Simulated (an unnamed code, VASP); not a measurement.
Two plane-wave programs on NaTe2

INCAR

```
  PREC = Accurate
  ENCUT = 520
  EDIFF = 1E-6
  ISMEAR = 0
  SIGMA = 0.2
  LREAL = False
  LASPH = True
  NELM = 80
  ALGO = Fast
  ISIF = 2
  LWAVE = False
  LCHARG = False
  GGA = PE
  NBANDS = 28
```

File KPOINTS:

```
regular mesh
0
Gamma
  6 4 4
```

POSCAR

```
NaTe2
1.0
    0.0000000000      4.4967064717      0.0000000000
    0.0000000000      0.0000000000      4.9854685470
    8.9934129434      0.0000000000      0.0000000000
Na Te
2 4
Direct
    0.5000000000      0.0000000000      0.2500000000
    0.5000000000      0.0000000000      0.7500000000
    0.0000000000      0.5000000000      0.2500000000
    0.0000000000      0.5000000000      0.7500000000
    0.5000000000      0.5000000000      0.5000000000
    0.5000000000      0.5000000000      0.0000000000
```

Input for the unnamed code:

```yaml
crystal:
  lattice:
    - [0.0, 4.4967064717, 0.0]
    - [0.0, 0.0, 4.985468547]
    - [8.9934129434, 0.0, 0.0]
  atoms:
    - { symbol: Na, position: [0.5, 0.0, 0.25] }
    - { symbol: Na, position: [0.5, 0.0, 0.75] }
    - { symbol: Te, position: [0.0, 0.5, 0.25] }
    - { symbol: Te, position: [0.0, 0.5, 0.75] }
    - { symbol: Te, position: [0.5, 0.5, 0.5] }
    - { symbol: Te, position: [0.5, 0.5, 0.0] }
basis:
  ecutwfc: 420
kpoints:
  mp_grid: { grid: [6, 4, 4] }
hamiltonian:
  xc: pbe
scf:
  occupations: { method: gaussian, width: 0.2 }
  lower_state_search: "off"
output:
  forces: true
  stress: true
  eigenvalues: true
```

Alike in both runs: task single point; functional PBE; k mesh 6 × 4 × 4; occupations gaussian, width 0.2 eV; no spin polarisation.

|  | VASP | unnamed code |
| --- | --- | --- |
| version | VASP 6.6.1 | unnamed code |
| potentials or method | VASP PAW PBE potentials, release 64 (Na_pv, Te) | scalar-relativistic, plane waves, PAW |
| plane-wave cutoff (eV) | 520 | 420 |
| valence electrons in the cell | 38 | 82 |

```tsv
	VASP	unnamed code	unnamed code less VASP
gap on the k mesh at the Fermi level (eV)	none	none	-
pressure (GPa)	0.1	0.1	+0.02
traceless stress, the component that is largest in VASP (GPa)	0.37	0.38	+0.005
```

A gap of «none» marks a metal or a gap that the smearing closes. VASP's potentials hold 38 valence electrons a cell and the unnamed code's 82, so a difference there can come from the potentials and not from the codes.

Neither program's run includes spin-orbit coupling.

Time and hardware:

|  | unnamed code | VASP |
| --- | --- | --- |
| wall time | 13 s | not given |
| run on | 1 thread | 1 core |
| processor | Arm Neoverse V2 | virtual AMD Turin |
| launch command | `dft run input.yaml --threads 1 --pin off --max-ram 3072MiB --backend cpu --events-out ev --progress --plain --runs-dir out` | `mpirun -np 1 vasp_std > vasp.out` |

Each run was timed once on a host shared with other jobs, which can slow it. A run may also have computed things that aren't shown. The unnamed code was a development build.
